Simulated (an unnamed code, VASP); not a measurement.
## SnPd3: VASP beside the unnamed code

```
Pd Sn
1.0
     5.61925    0.00000    0.00000
    -2.80962    4.86641    0.00000
     0.00000    0.00000   18.58809
Pd Sn
9 3
Direct
  0.49971 0.50029 0.37960
  0.49971 0.99942 0.37960
  0.00058 0.50029 0.37960
  0.16667 0.83333 0.50000
  0.16667 0.33333 0.50000
  0.66667 0.83333 0.50000
  0.83362 0.16638 0.62041
  0.83362 0.66724 0.62041
  0.33276 0.16638 0.62041
  0.00000 0.00000 0.37600
  0.66667 0.33333 0.50000
  0.33333 0.66667 0.62400
```

Alike in both runs: functional PBEsol; k mesh 9 × 9 × 1; occupations methfessel-paxton of order 1, width 0.1 eV; no spin polarisation.

The unnamed code relaxed the structure, and its values are those at the end. VASP's run is a single point on that final structure, the one shown.

|  | VASP | unnamed code |
| --- | --- | --- |
| version | VASP 6.6.1 | unnamed code |
| potentials or method | VASP PAW PBE potentials, release 64 (Pd, Sn_d) | scalar-relativistic, plane waves, PAW |
| plane-wave cutoff (eV) | 400 | 420 |
| valence electrons in the cell | 132 | 204 |

|  | VASP | unnamed code | unnamed code less VASP |
| --- | --- | --- | --- |
| gap on the k mesh at the Fermi level (eV) | none | none | - |
| rms of the force components (eV/Å) | 0.006 | 0.002 | -0.0044 |

VASP's potentials were made for PBE, not for PBEsol, and the unnamed code warns of the same on its side. A gap of «none» marks a metal or a gap that the smearing closes. VASP's potentials hold 132 valence electrons a cell and the unnamed code's 204, so a difference there can come from the potentials and not from the codes. The unnamed code's warnings: structure snapped to symmetry, xc potential rough in thin density.

Run times:

- unnamed code: 147 s of wall time on 4 threads of an Arm Neoverse V1, started by `dft run input.yaml --threads 4 --pin off --max-ram 12288MiB --backend cpu --events-out ev --progress --plain --runs-dir out`.

Each time is that of a single run on a shared host, so it is rough. The unnamed code's time covers its whole relaxation, of 4 steps. The unnamed code was a development build.
